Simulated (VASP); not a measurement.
# W in VASP: single point with LDA

Aim: the single point of W with LDA.

Everything below comes from runs of VASP 6.6.1. Logs are shortened: lines on timing, memory, paths and dates and some standing lists are left out, and cuts for length are marked.

### 1 The cell of the first run

The cell holds a slab with vacuum, 4 atoms: a = 2.716 Å, b = 2.716 Å, c = 28.303 Å, α = 90.00°, β = 90.00°, γ = 109.47°.

### 2 Single point, LDA

Input file INCAR:

```
ALGO = Normal
DIPOL = 0.5 0.5 0.327
EDIFF = 1E-6
ENCUT = 400
GGA_COMPAT = F
IDIPOL = 3
ISIF = 2
ISMEAR = 1
LASPH = T
LCHARG = F
LDIPOL = T
LREAL = F
LWAVE = F
NBANDS = 36
NELM = 120
NELMDL = -8
PREC = Accurate
SIGMA = 0.1
```

Input file KPOINTS:

```
k-points
0
Gamma
  14 14 1
```

Input file POSCAR:

```
W
1.0
    2.7159738462      0.0000000004      0.0000000000
   -0.9053246482      2.5606446873      0.0000000000
    0.0000000000      0.0000000000     28.3029086603
W
4
Direct
    0.0000000000      0.0000000000      0.2119923458
    0.5000000000      0.5000000000      0.2876006032
    0.0000000000      0.0000000000      0.3659550491
    0.5000000000      0.5000000000      0.4438749325
```

Potentials or basis: VASP PAW LDA potentials, release 64 (W_sv).

The run is started by

```
$ cat potpaw_LDA.64/W_sv/POTCAR > POTCAR
$ mpirun -np 1 vasp_std > vasp.out
```

OUTCAR:

```text
EDIFF = 1E-6
   ENCUT = 400
   ISIF = 2
   ISMEAR = 1
   LASPH = T
   LREAL = F
   NELM = 120
   NELMDL = -8
   PREC = Accurate

 ion  position               nearest neighbor table
   1  0.000  0.000  0.212-   2 2.65   2 2.65   2 3.08   2 3.08
   2  0.500  0.500  0.288-   1 2.65   1 2.65   3 2.72   3 2.72   1 3.08   1 3.08   3 3.14   3 3.14

   3  0.000  0.000  0.366-   4 2.71   4 2.71   2 2.72   2 2.72   4 3.13   4 3.13   2 3.14   2 3.14

   4  0.500  0.500  0.444-   3 2.71   3 2.71   3 3.13   3 3.13

  LATTYP: Found a base centered orthorhombic cell.
 ALAT       =     3.1361364344
 B/A-ratio  =     1.4142135814
 C/A-ratio  =     9.0247695701

  Lattice vectors:

 A1 = (   2.7159738462,   0.0000000004,   0.0000000000)
 A2 = (  -0.9053246482,   2.5606446873,   0.0000000000)
 A3 = (   0.0000000000,   0.0000000000,  28.3029086603)

Analysis of symmetry for initial positions (statically):
=====================================================================
 Subroutine PRICEL returns:
 Original cell was already a primitive cell.

 Routine SETGRP: Setting up the symmetry group for a
 base centered orthorhombic supercell.

 Subroutine GETGRP returns: Found  4 space group operations
 (whereof  4 operations were pure point group operations)
 out of a pool of  8 trial point group operations.

The static configuration has the point symmetry C_2v.

Analysis of symmetry for dynamics (positions and initial velocities):
=====================================================================
 Subroutine PRICEL returns:
 Original cell was already a primitive cell.

 Routine SETGRP: Setting up the symmetry group for a
 base centered orthorhombic supercell.

 Subroutine GETGRP returns: Found  4 space group operations
 (whereof  4 operations were pure point group operations)
 out of a pool of  8 trial point group operations.

The dynamic configuration has the point symmetry C_2v.

 Subroutine INISYM returns: Found  4 space group operations
 (whereof  4 operations are pure point group operations),
 and found     1 'primitive' translations

----------------------------------------------------------------------------------------

                                     Primitive cell

  volume of cell :     196.8367

  direct lattice vectors                    reciprocal lattice vectors
[... 96 lines left out ...]
   NFREE  =      0    steps in history (QN), initial steepest desc. (CG)
   ISIF   =      2    stress and relaxation
   ISYM   =      2    0-nonsym 1-usesym 2-fastsym
   POTIM  = 0.5000    time-step for ionic-motion
   TEBEG  =    0.0;   TEEND  =   0.0 temperature during run
   PSTRESS=    0.0 pullay stress
   NELECT =      56.0000    total number of electrons
   NUPDOWN=      -1.0000    fix difference up-down
   EMIN   =  10.00;   EMAX   =-10.00  energy-range for DOS
   EFERMI =   0.00;   METHOD = LEGACY
   ISMEAR =     1;   SIGMA  =   0.10  broadening in eV -4-tet -1-fermi 0-gaus
   EFERMI_NEDOS =   21; number of points for ismear=-14 and -15
   IALGO  =     38    algorithm
   IMIX   =      4    mixing-type and parameters
     AMIX     =   0.40;   BMIX     =  1.00
     AMIX_MAG =   1.60;   BMIX_MAG =  1.00
  volume/ion in A,a.u.               =      49.21       332.08
  Fermi-wavevector in a.u.,A,eV,Ry     =   1.076719  2.034703 15.773544  1.159323
  Thomas-Fermi vector in A             =   2.212611
   LORBIT       =      0    0 simple, 1 ext, 2 COOP (PROOUT), +10 PAW based schemes
   GGA     = CA    functional components
   LHFCALC =     F    Hartree Fock is set to
   AEXX    =    0.0000 exact exchange contribution
   IVDW    =     0    specifies the selected vdW correction
   LEPSILON=     F    determine dielectric tensor
   LRPA    =     F    only Hartree local field effects (RPA)
 non-spin polarized calculation
 Methfessel and Paxton  Order N= 1 SIGMA  =   0.10
  energy-cutoff  :      400.00
  volume of cell :      196.84
 maximum number of plane-waves:      3639
 NGX is ok and might be reduce to    18

 dipolmoment           0.000000      0.000000     -0.205160 electrons x Angstroem

 number of electron      55.9999986 magnetization

 dipolmoment           0.000000      0.000000      0.003291 electrons x Angstroem

 Free energy of the ion-electron system (eV)
  ---------------------------------------------------
  ext. energy  EPLUGINS =         0.00000000
  ---------------------------------------------------
  free energy    TOTEN  =       -53.25888266 eV

  energy without entropy =      -53.25980692  energy(sigma->0) =      -53.25919075

 E-fermi :   0.2844     XC(G=0):  -5.1877

 val. band max:        0.2696836251   @ k =   0.3571   0.3571   0.0000
 cond. band min:       0.2882005380   @ k =  -0.4286   0.4286   0.0000
 fundamental gap:      0.0185169129
 Fermi energy:         0.2844474398

 k-point     1 :       0.0000    0.0000    0.0000
  band No.  band energies     occupation
      1     -73.5521      2.00000
      2     -73.4769      2.00000
      3     -73.3362      2.00000
      4     -73.3042      2.00000
      5     -38.6299      2.00000
      6     -38.2520      2.00000
[... 925 lines left out ...]
     35       3.3019      0.00000
     36       3.3604      0.00000

 [... further k-points ...]

------------------------ aborting loop because EDIFF is reached ----------------------------------------

 vacuum level on the upper side and lower side of the slab       (xc-potential included)         0.034        -0.050

  FORCE on cell =-STRESS in cart. coord.  units (eV):
  Direction    XX          YY          ZZ          XY          YZ          ZX
  --------------------------------------------------------------------------------------
  -------------------------------------------------------------------------------------
  Total       -3.7760189     -4.4312192     -0.8496801     -0.9265931      0.0000000      0.0000000
  in kB      -30.7353931    -36.0684802     -6.9160811     -7.5421238      0.0000000      0.0000000
  external PRESSURE =     -24.5733181 kB  Pullay stress =       0.0000000 kB

 VOLUME and BASIS-vectors are now :
 -----------------------------------------------------------------------------
  energy-cutoff  :      400.00
  volume of cell :      196.84
      direct lattice vectors                 reciprocal lattice vectors
     2.715973846  0.000000000  0.000000000     0.368192058  0.130175556  0.000000000
    -0.905324648  2.560644687  0.000000000    -0.000000000  0.390526653  0.000000000
     0.000000000  0.000000000 28.302908660     0.000000000  0.000000000  0.035332058

 POSITION                                       TOTAL-FORCE (eV/Angst)
 -----------------------------------------------------------------------------------
      0.00000      0.00000      6.00000        -0.000000      0.000000     -0.071820
      0.90532      1.28032      8.13993         0.000000      0.000000     -0.001441
      0.00000      0.00000     10.35759        -0.000000      0.000000      0.580594
      0.90532      1.28032     12.56295        -0.000000      0.000000     -0.507333
 -----------------------------------------------------------------------------------
    total drift:                               -0.000000     -0.000000      0.000028

  FREE ENERGIE OF THE ION-ELECTRON SYSTEM (eV)
  ---------------------------------------------------
  free  energy   TOTEN  =       -53.2588826627 eV

  energy  without entropy=      -53.2598069181  energy(sigma->0) =      -53.25919075

 vacuum level on the upper side and lower side of the slab         5.311         5.226
```

stdout:

```text
POSCAR found type information on POSCAR W
 POSCAR found :  1 types and       4 ions
 scaLAPACK will be used
 LDA part: xc-table for (Slater(with rela. corr.)+CA(PZ))
 , standard interpolation
 POSCAR, INCAR and KPOINTS ok, starting setup
 FFT: planning ... GRIDC
 FFT: planning ... GRID_SOFT
 FFT: planning ... GRID
 WAVECAR not read
 entering main loop
```

It took 9.3 min on 1 thread of Intel Xeon 8481C, shared host; peak memory 0.32 GiB.

Results:

```yaml
Free_energy: -53.2589 eV
Largest_force: 0.581 eV/Å
Band_gap_on_the_k_mesh: zero (bands 28 and 29 overlap by 2.06 eV)
```

Forces on the atoms (eV/Å):
```
W    0.000  0.000 -0.072
W    0.000  0.000 -0.001
W    0.000  0.000  0.581
W    0.000  0.000 -0.507
```

Levels at points of the mesh, in eV from the Fermi level:
| k point | band 26 | band 27 | band 28 | band 29 | band 30 | band 31 |
| --- | --- | --- | --- | --- | --- | --- |
| (0.00, 0.00, 0.00) | -1.52 | -1.35 | -0.96 | -0.39 | 0.69 | 0.71 |
| (0.50, 0.00, 0.00) | -1.38 | 0.76 | 0.78 | 1.83 | 1.86 | 2.16 |
| (0.50, 0.50, 0.00) | 0.46 | 0.65 | 1.05 | 1.11 | 1.70 | 2.18 |

Caveat: spin-orbit coupling is left out, which moves the levels of the heavy elements.
